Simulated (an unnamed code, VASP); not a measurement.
# One calculation of SbAs2, two programs

```xyz
3
Lattice="3.7444 0.0000 0.0000 0.0000 3.7444 0.0000 0.0000 0.0000 31.0011" Properties=species:S:1:pos:R:3 pbc="T T T"
Sb    0.0000    0.0000    8.5000
As    0.0000    1.8722    6.6996
As    1.8722    0.0000   10.3004
```

Change from the starting cell: species swapped into a sheet of the CuS2 type.

Alike in both runs: functional PBE; k mesh 12 × 12 × 1; occupations gaussian, width 0.1 eV; no spin polarisation.

The unnamed code relaxed the structure, and its values are those at the end. VASP's run is a single point on that final structure, the one shown.

|  | VASP | unnamed code |
| --- | --- | --- |
| version | VASP 6.6.1 | unnamed code |
| potentials or method | VASP PAW PBE potentials, release 64 (Sb, As) | scalar-relativistic, plane waves, PAW |
| plane-wave cutoff (eV) | 520 | 420 |
| valence electrons in the cell | 15 | 45 |

|  | VASP | unnamed code | unnamed code less VASP |
| --- | --- | --- | --- |
| gap on the k mesh at the Fermi level (eV) | none | none | - |
| rms of the force components (eV/Å) | 0.022 | 0.000 | -0.0216 |

A gap of «none» marks a metal or a gap that the smearing closes. The functional is the same, so the differences come from potentials, cutoffs and numerics. VASP's potentials hold 15 valence electrons a cell and the unnamed code's 45, so a difference there can come from the potentials and not from the codes.

Neither program's run includes spin-orbit coupling.

Time and hardware:

|  | unnamed code | VASP |
| --- | --- | --- |
| wall time | 167 s | not given |
| run on | 1 thread | 1 core |
| processor | Arm Neoverse V2 | Intel Xeon 6975P-C (Granite Rapids) |
| launch command | `dft run input.yaml --threads 1 --pin off --max-ram 2048MiB --backend cpu --events-out ev --progress --plain --runs-dir out` | `mpirun -np 1 vasp_std > vasp.out` |

Each time is that of a single run on a host shared with other jobs, which can slow it. The unnamed code's time covers its whole relaxation, of 4 steps. The unnamed code was a development build. These times show the scale of the cost.
